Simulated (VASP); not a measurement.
# K (Im-3m) in VASP: further runs

K is run at these levels: PBE; tasks: relaxation of cell and atoms.

All numbers are computed with VASP 6.6.1; they aren't measurements. Logs are shortened: lines on timing, memory, paths and dates and some standing lists are left out, and cuts for length are marked.

**1. The cell of the first run**

Symmetry: Im-3m, No. 229, cubic system. Conventional cell: a = 5.225 Å, b = 5.225 Å, c = 5.225 Å, α = 90.00°, β = 90.00°, γ = 90.00°.

**2. Relaxation of cell and atoms, PBE**

File INCAR:

```
SYSTEM = K
ALGO = Normal
EDIFF = 1E-7
EDIFFG = -0.01
ENCUT = 500
GGA = PE
GGA_COMPAT = .False.
IBRION = 2
ISIF = 3
ISMEAR = 1
LASPH = .True.
LCHARG = .False.
LREAL = .False.
LWAVE = .False.
NELM = 120
NELMIN = 4
NSW = 80
PREC = Accurate
SIGMA = 0.02
```

File KPOINTS:

```
k-points
0
Gamma
  6 6 6
  0 0 0
```

File POSCAR:

```
K
1.0
   -2.6125000000      2.6125000000      2.6125000000
    2.6125000000     -2.6125000000      2.6125000000
    2.6125000000      2.6125000000     -2.6125000000
K
1
Direct
    0.0000000000      0.0000000000      0.0000000000
```

Potentials or basis: VASP PAW PBE potentials, release 64 (K_sv).

Command:

```console
cat potpaw_PBE.64/K_sv/POTCAR > POTCAR
mpirun -np 1 vasp_std > vasp.out
```

OUTCAR:

```text
SYSTEM = K
   EDIFF = 1E-7
   EDIFFG = -0.01
   ENCUT = 500
   GGA = PE
   IBRION = 2
   ISIF = 3
   ISMEAR = 1
   LASPH = .True.
   LREAL = .False.
   NELM = 120
   NELMIN = 4
   NSW = 80
   PREC = Accurate

 ion  position               nearest neighbor table
   1  0.000  0.000  0.000-

  LATTYP: Found a body centered cubic cell.
 ALAT       =     5.2250000000

  Lattice vectors:

 A1 = (  -2.6125000000,   2.6125000000,   2.6125000000)
 A2 = (   2.6125000000,  -2.6125000000,   2.6125000000)
 A3 = (   2.6125000000,   2.6125000000,  -2.6125000000)

Analysis of symmetry for initial positions (statically):
=====================================================================
 Subroutine PRICEL returns:
 Original cell was already a primitive cell.

 Routine SETGRP: Setting up the symmetry group for a
 body centered cubic supercell.

 Subroutine GETGRP returns: Found 48 space group operations
 (whereof 48 operations were pure point group operations)
 out of a pool of 48 trial point group operations.

The static configuration has the point symmetry O_h .

Analysis of symmetry for dynamics (positions and initial velocities):
=====================================================================
 Subroutine PRICEL returns:
 Original cell was already a primitive cell.

 Routine SETGRP: Setting up the symmetry group for a
 body centered cubic supercell.

 Subroutine GETGRP returns: Found 48 space group operations
 (whereof 48 operations were pure point group operations)
 out of a pool of 48 trial point group operations.

The dynamic configuration has the point symmetry O_h .

 Subroutine INISYM returns: Found 48 space group operations
 (whereof 48 operations are pure point group operations),
 and found     1 'primitive' translations

----------------------------------------------------------------------------------------

                                     Primitive cell

  volume of cell :      71.3229

  direct lattice vectors                    reciprocal lattice vectors
    -2.612500000  2.612500000  2.612500000     0.000000000  0.191387560  0.191387560
     2.612500000 -2.612500000  2.612500000     0.191387560  0.000000000  0.191387560
     2.612500000  2.612500000 -2.612500000     0.191387560  0.191387560  0.000000000

  length of vectors
     4.524982735  4.524982735  4.524982735     0.270662883  0.270662883  0.270662883

  position of ions in fractional coordinates (direct lattice)
     0.000000000  0.000000000  0.000000000

  ion indices of the primitive-cell ions
   primitive index   ion index
                 1           1

----------------------------------------------------------------------------------------

 KPOINTS: k-points

Automatic generation of k-mesh.
 Grid dimensions read from file:
 generate k-points for:    6    6    6

 Generating k-lattice:

  Cartesian coordinates                     Fractional coordinates (reciprocal lattice)
     0.000000000  0.031897927  0.031897927     0.166666667  0.000000000  0.000000000
     0.031897927  0.000000000  0.031897927     0.000000000  0.166666667  0.000000000
     0.031897927  0.031897927  0.000000000     0.000000000  0.000000000  0.166666667

  Length of vectors
     0.045110480  0.045110480  0.045110480

  Shift w.r.t. Gamma in fractional coordinates (k-lattice)
     0.000000000  0.000000000  0.000000000

 Subroutine IBZKPT returns following result:
 ===========================================

 Found     16 irreducible k-points:

 Following reciprocal coordinates:
            Coordinates               Weight
  0.000000  0.000000  0.000000      1.000000
  0.166667  0.000000  0.000000     12.000000
  0.333333  0.000000  0.000000     12.000000
  0.500000  0.000000  0.000000      6.000000
  0.166667  0.166667  0.000000     24.000000
  0.333333  0.166667  0.000000     48.000000
[... 8 lines left out ...]
  0.500000  0.500000  0.333333     12.000000
  0.500000  0.500000  0.500000      1.000000
   k-points           NKPTS =     16   k-points in BZ     NKDIM =     16   number of bands    NBANDS=      8
   number of dos      NEDOS =    301   number of ions     NIONS =      1
   total plane-waves  NPLWV =  46656
   dimension x,y,z NGX =    36 NGY =   36 NGZ =   36
   dimension x,y,z NGXF=    72 NGYF=   72 NGZF=   72
   ions per type =               1
   NGX,Y,Z   is equivalent  to a cutoff of  13.23, 13.23, 13.23 a.u.
   NGXF,Y,Z  is equivalent  to a cutoff of  26.45, 26.45, 26.45 a.u.
 SYSTEM =  K
   PREC   = accura    normal or accurate (medium, high low for compatibility)
   ISTART =      0    job   : 0-new  1-cont  2-samecut
   ICHARG =      2    charge: 1-file 2-atom 10-const
   ISPIN  =      1    spin polarized calculation?
   LNONCOLLINEAR =      F non collinear calculations
   LSORBIT =      F    spin-orbit coupling
   LASPH  =      T    aspherical Exc in radial PAW
   ENCUT  =  500.0 eV  36.75 Ry    6.06 a.u.   8.25  8.25  8.25*2*pi/ulx,y,z
   NELM   =    120;   NELMIN=  4; NELMDL= -5     # of ELM steps
   EDIFF  = 0.1E-06   stopping-criterion for ELM
   LREAL  =      F    real-space projection
   EDIFFG = -.1E-01   stopping-criterion for IOM
   NSW    =     80    number of steps for IOM
   IBRION =      2    ionic relax: 0-MD 1-quasi-New 2-CG
   NFREE  =      1    steps in history (QN), initial steepest desc. (CG)
   ISIF   =      3    stress and relaxation
   ISYM   =      2    0-nonsym 1-usesym 2-fastsym
   POTIM  = 0.5000    time-step for ionic-motion
   TEBEG  =    0.0;   TEEND  =   0.0 temperature during run
   PSTRESS=    0.0 pullay stress
   NELECT =       9.0000    total number of electrons
   NUPDOWN=      -1.0000    fix difference up-down
   EMIN   =  10.00;   EMAX   =-10.00  energy-range for DOS
   EFERMI =   0.00;   METHOD = LEGACY
   ISMEAR =     1;   SIGMA  =   0.02  broadening in eV -4-tet -1-fermi 0-gaus
   EFERMI_NEDOS =   21; number of points for ismear=-14 and -15
   IALGO  =     38    algorithm
   IMIX   =      4    mixing-type and parameters
     AMIX     =   0.40;   BMIX     =  1.00
     AMIX_MAG =   1.60;   BMIX_MAG =  1.00
  volume/ion in A,a.u.               =      71.32       481.31
  Fermi-wavevector in a.u.,A,eV,Ry     =   0.821131  1.551714  9.173822  0.674257
  Thomas-Fermi vector in A             =   1.932236
   LORBIT       =      0    0 simple, 1 ext, 2 COOP (PROOUT), +10 PAW based schemes
   GGA     = PE    functional components
   LHFCALC =     F    Hartree Fock is set to
   AEXX    =    0.0000 exact exchange contribution
   IVDW    =     0    specifies the selected vdW correction
   LEPSILON=     F    determine dielectric tensor
   LRPA    =     F    only Hartree local field effects (RPA)
 conjugate gradient relaxation of ions
 non-spin polarized calculation
 Methfessel and Paxton  Order N= 1 SIGMA  =   0.02
  energy-cutoff  :      500.00
  volume of cell :       71.32
 maximum number of plane-waves:      1865
 NGX is ok and might be reduce to    36

--------------------------------------- Ionic step        1  -------------------------------------------

 number of electron       9.0000000 magnetization

 Free energy of the ion-electron system (eV)
  ---------------------------------------------------
  ext. energy  EPLUGINS =         0.00000000
  ---------------------------------------------------
  free energy    TOTEN  =        -1.02031104 eV

  energy without entropy =       -1.01907783  energy(sigma->0) =       -1.01989997

------------------------ aborting loop because EDIFF is reached ----------------------------------------

  FORCE on cell =-STRESS in cart. coord.  units (eV):
  Direction    XX          YY          ZZ          XY          YZ          ZX
  --------------------------------------------------------------------------------------
  -------------------------------------------------------------------------------------
  Total        0.0648681      0.0648681      0.0648681     -0.0000000     -0.0000000      0.0000000
  in kB        1.4571800      1.4571800      1.4571800     -0.0000000     -0.0000000      0.0000000
  external PRESSURE =       1.4571800 kB  Pullay stress =       0.0000000 kB

 VOLUME and BASIS-vectors are now :
 -----------------------------------------------------------------------------
  energy-cutoff  :      500.00
  volume of cell :       71.32
      direct lattice vectors                 reciprocal lattice vectors
    -2.612500000  2.612500000  2.612500000     0.000000000  0.191387560  0.191387560
     2.612500000 -2.612500000  2.612500000     0.191387560  0.000000000  0.191387560
     2.612500000  2.612500000 -2.612500000     0.191387560  0.191387560  0.000000000
[... 36 lines left out ...]
 POSITION                                       TOTAL-FORCE (eV/Angst)
 -----------------------------------------------------------------------------------
      0.00000      0.00000      5.24135        -0.000000     -0.000000     -0.000000
 -----------------------------------------------------------------------------------
    total drift:                                0.000000     -0.000000      0.000000

  FREE ENERGIE OF THE ION-ELECTRON SYSTEM (eV)
  ---------------------------------------------------
  free  energy   TOTEN  =        -1.0208447400 eV

  energy  without entropy=       -1.0196115311  energy(sigma->0) =       -1.02043367

--------------------------------------- Ionic step        3  -------------------------------------------

 number of electron       9.0000002 magnetization

 Free energy of the ion-electron system (eV)
  ---------------------------------------------------
  ext. energy  EPLUGINS =         0.00000000
  ---------------------------------------------------
  free energy    TOTEN  =        -1.02154635 eV

  energy without entropy =       -1.02031314  energy(sigma->0) =       -1.02113528

 E-fermi :  -0.1025     XC(G=0):  -5.6352

 val. band max:       -0.3775729532   @ k =   0.1667   0.1667   0.1667
 cond. band min:      -0.1009746896   @ k =   0.3333   0.1667   0.0000
 fundamental gap:      0.2765982636
 Fermi energy:        -0.1024562407

 k-point     1 :       0.0000    0.0000    0.0000
  band No.  band energies     occupation
      1     -32.2691      2.00000
      2     -15.7190      2.00000
      3     -15.7190      2.00000
      4     -15.7190      2.00000
      5      -2.2810      2.00000
      6       4.1537      0.00000
      7       4.1537      0.00000
      8       4.1537      0.00000

 k-point     2 :       0.1667    0.0000    0.0000
  band No.  band energies     occupation
      1     -32.2681      2.00000
      2     -15.7356      2.00000
      3     -15.7245      2.00000
      4     -15.7189      2.00000
      5      -1.9410      2.00000
      6       3.5220      0.00000
      7       3.7762      0.00000
      8       4.4241      0.00000
[... 174 lines left out ...]
 POSITION                                       TOTAL-FORCE (eV/Angst)
 -----------------------------------------------------------------------------------
      0.00000      0.00000     -0.00000        -0.000000      0.000000     -0.000000
 -----------------------------------------------------------------------------------
    total drift:                               -0.000000      0.000000      0.000000

  FREE ENERGIE OF THE ION-ELECTRON SYSTEM (eV)
  ---------------------------------------------------
  free  energy   TOTEN  =        -1.0215463480 eV

  energy  without entropy=       -1.0203131391  energy(sigma->0) =       -1.02113528

 reached required accuracy - stopping structural energy minimisation
```

It took 19 s on 1 thread of Intel Xeon 8481C, shared host; peak memory 0.21 GiB.

Results:

```yaml
Free_energy: -1.0215 eV
Relaxed_volume: 74.03 Å³/atom
Relaxed_cell: a = 4.582 Å, b = 4.582 Å, c = 4.582 Å, α = 109.47°, β = 109.47°, γ = 109.47°
Space_group_after_relaxing_to_0.1_Å: Im-3m (No. 229)
Energy_gained_by_relaxing: 1.2 meV/atom
Ionic_steps: 3
Pressure_after_relaxing: 0.0 GPa
Band_gap_on_the_k_mesh: zero (an odd number of electrons rules out a gap without spin polarisation)
```

Step by step:
| step | energy change (eV) | largest force (eV/Å) | pressure (GPa) | volume (Å³) |
| --- | --- | --- | --- | --- |
| 1 | 0.0000 | 0.0000 | 0.15 | 71.32 |
| 2 | -0.0005 | 0.0000 | 0.11 | 71.99 |
| 3 | -0.0012 | 0.0000 | 0.00 | 74.03 |

Final structure:
```xyz
1
Lattice="-2.6452 2.6452 2.6452 2.6452 -2.6452 2.6452 2.6452 2.6452 -2.6452" Properties=species:S:1:pos:R:3 pbc="T T T"
K     0.0000    0.0000    0.0000
```

Levels at points of the mesh, in eV from the Fermi level:
```tsv
k point	band 1	band 2	band 3	band 4	band 5	band 6	band 7	band 8
(0.00, 0.00, 0.00)	-32.17	-15.62	-15.62	-15.62	-2.18	4.26	4.26	4.26
(0.50, 0.00, 0.00)	-32.16	-15.68	-15.64	-15.62	0.41	0.65	3.13	4.82
(0.50, 0.50, 0.50)	-32.16	-15.66	-15.66	-15.66	1.65	1.65	3.43	3.43
```

**3. Relaxation of cell and atoms, PBE**

This run uses another cell than the first one, of 74.19 Å³/atom.

File INCAR:

```
SYSTEM = K
ALGO = Normal
EDIFF = 1E-7
EDIFFG = -0.01
ENCUT = 500
GGA = PE
GGA_COMPAT = .FALSE.
IBRION = 2
ISIF = 3
ISMEAR = 1
LASPH = .TRUE.
LCHARG = .FALSE.
LREAL = .FALSE.
LWAVE = .FALSE.
NELM = 120
NELMIN = 4
NSW = 80
PREC = Accurate
SIGMA = 0.02
```

File KPOINTS:

```
k-points
0
G
  6 6 6
  0 0 0
```

File POSCAR:

```
K
1.0
   -2.6469890203      2.6469890203      2.6469890203
    2.6469890203     -2.6469890203      2.6469890203
    2.6469890203      2.6469890203     -2.6469890203
K
1
Direct
    0.0000000000      0.0000000000      0.0000000000
```

Potentials or basis: VASP PAW PBE potentials, release 64 (K_sv).

Command:

```console
cat potpaw_PBE.64/K_sv/POTCAR > POTCAR
mpirun -np 1 vasp_std > vasp.out
```

Run time: 19 s. Hardware: 1 thread of Intel Xeon 8481C, shared host; peak memory 0.19 GiB.

The run converged. Its results:

| Item | Value |
| --- | --- |
| Free energy | -1.0218 eV |
| Pressure after relaxing | 0.0 GPa |
| Band gap on the k mesh | zero (an odd number of electrons rules out a gap without spin polarisation) |

Final structure:
```
K
1.0
    -2.64699    2.64699    2.64699
     2.64699   -2.64699    2.64699
     2.64699    2.64699   -2.64699
K
1
Direct
  0.00000 0.00000 0.00000
```

Levels at points of the mesh, in eV from the Fermi level:
| k point | band 2 | band 3 | band 4 | band 5 | band 6 | band 7 |
| --- | --- | --- | --- | --- | --- | --- |
| (0.00, 0.00, 0.00) | -15.62 | -15.62 | -15.62 | -2.18 | 4.25 | 4.25 |
| (0.50, 0.00, 0.00) | -15.68 | -15.64 | -15.62 | 0.42 | 0.65 | 3.13 |
| (0.50, 0.50, 0.50) | -15.67 | -15.67 | -15.67 | 1.65 | 1.65 | 3.42 |

The gap in the log of VASP goes by the Fermi energy; the results here count the filled bands.